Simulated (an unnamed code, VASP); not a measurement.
VAu in VASP and in the unnamed code

```
CELL_PARAMETERS angstrom
0.00000 2.56156 2.56156
2.56156 0.00000 2.56156
2.56156 2.56156 0.00000
ATOMIC_POSITIONS crystal
V 0.00000 0.00000 0.00000
Au 0.75000 0.75000 0.75000
```

Alike in both runs: task relaxation of cell and atoms; functional r2SCAN; k mesh 6 × 6 × 6; occupations gaussian, width 0.1 eV; collinear spin.

|  | VASP | unnamed code |
| --- | --- | --- |
| version | VASP 6.6.1 | unnamed code |
| potentials or method | VASP PAW PBE potentials, release 64 (V_sv, Au) | scalar-relativistic, plane waves, PAW |
| plane-wave cutoff (eV) | 600 | 500 |
| valence electrons in the cell | 24 | 32 |

The unnamed code gave:

```
gap on the k mesh at the Fermi level, each at its own relaxed structure (eV)  : none
net moment per atom (μB)                                                      : 1.09
size of the moment on the site where the two differ most (μB)                 : 1.91
relaxed volume (Å³/atom)                                                      : 23.97
relaxed length of the cell vector where the two differ most in proportion (Å) : 4.078
```

Question: What did VASP give for the same quantities?

Answer: gap on the k mesh at the Fermi level, each at its own relaxed structure (eV): none; net moment per atom (μB): 1.10; size of the moment on the site where the two differ most (μB): 2.05; relaxed volume (Å³/atom): 23.97; relaxed length of the cell vector where the two differ most in proportion (Å): 4.078.

VASP's potentials were made for PBE, not for r2SCAN. Site moments also hang on the region over which each program counts them. A gap of «none» marks a metal or a gap that the smearing closes. VASP's potentials hold 24 valence electrons a cell and the unnamed code's 32, so a difference there can come from the potentials and not from the codes.

Neither program's run includes spin-orbit coupling. Noted on VASP's run: the volume moved by over 15 %.

Time and hardware:

- unnamed code: 107 s of wall time on 1 thread of an Intel Xeon Platinum 8259CL (Skylake/Cascade Lake), started by `dft run input.yaml --threads 1 --pin off --max-ram 2560MiB --backend cpu --events-out ev --progress --plain --runs-dir out`.

Each run was timed once on a shared host, so it is rough. The unnamed code's time covers its whole relaxation, of 6 steps. The unnamed code was a development build. These times show the scale of the cost.
